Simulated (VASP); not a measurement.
Wanted: the native input for a VASP 6.6.1 run.

- Task: single point
- Functional: PBEsol
- Potentials or basis: VASP PAW PBE potentials, release 64 (Zr_sv, C)
- Cutoff: 600 eV
- k mesh: 12 × 12 × 12
- Occupations: gaussian, width 0.05 eV
- Spin: no spin polarisation
- Dipole correction: no
- Further INCAR settings: ALGO = Normal; EDIFF = 1e-06; NBANDS = 15

The structure of ZrC lies in POSCAR:

```
ZrC
1.0
    0.0000000000      2.3724099670      2.3724099670
    2.3724099670      0.0000000000      2.3724099670
    2.3724099670      2.3724099670      0.0000000000
Zr C
1 1
Direct
    0.5000000000      0.5000000000      0.5000000000
    0.0000000000      0.0000000000      0.0000000000
```

The input as run:

INCAR

```
PREC     = Accurate       # precision mode
ENCUT    = 600            # plane-wave cutoff, eV
EDIFF    = 1E-6           # SCF threshold, eV
ISMEAR   = 0              # smearing method
SIGMA    = 0.05           # smearing width, eV
LREAL    = F              # projectors in reciprocal space
LASPH    = T              # aspherical terms in the spheres
NELM     = 120            # most SCF steps
ALGO     = Normal         # electronic algorithm
ISIF     = 2              # what is computed and relaxed
LWAVE    = F              # write WAVECAR
LCHARG   = T              # write CHGCAR
GGA      = PS             # functional
LELF     = T              # ELF
LVHAR    = T            
NBANDS   = 15             # bands
GGA_COMPAT= F
```

KPOINTS

```
Automatic mesh
0
Gamma
  12 12 12
```

Potentials or basis: VASP PAW PBE potentials, release 64 (Zr_sv, C).

The run is started by

```console
$ cat potpaw_PBE.64/Zr_sv/POTCAR potpaw_PBE.64/C/POTCAR > POTCAR
$ mpirun -np 1 vasp_std > vasp.out
```

It gave:

- Pressure: -10.0 GPa
- Band gap on the k mesh: zero (bands 8 and 9 overlap by 1.31 eV)

Caveat: the cell stands under tension; the PAW data sets were made with another functional, which shifts forces and pressure a little.

Wall time 31 s on 1 thread of Intel Xeon 8481C, with other jobs on the host, peak memory 0.18 GiB.
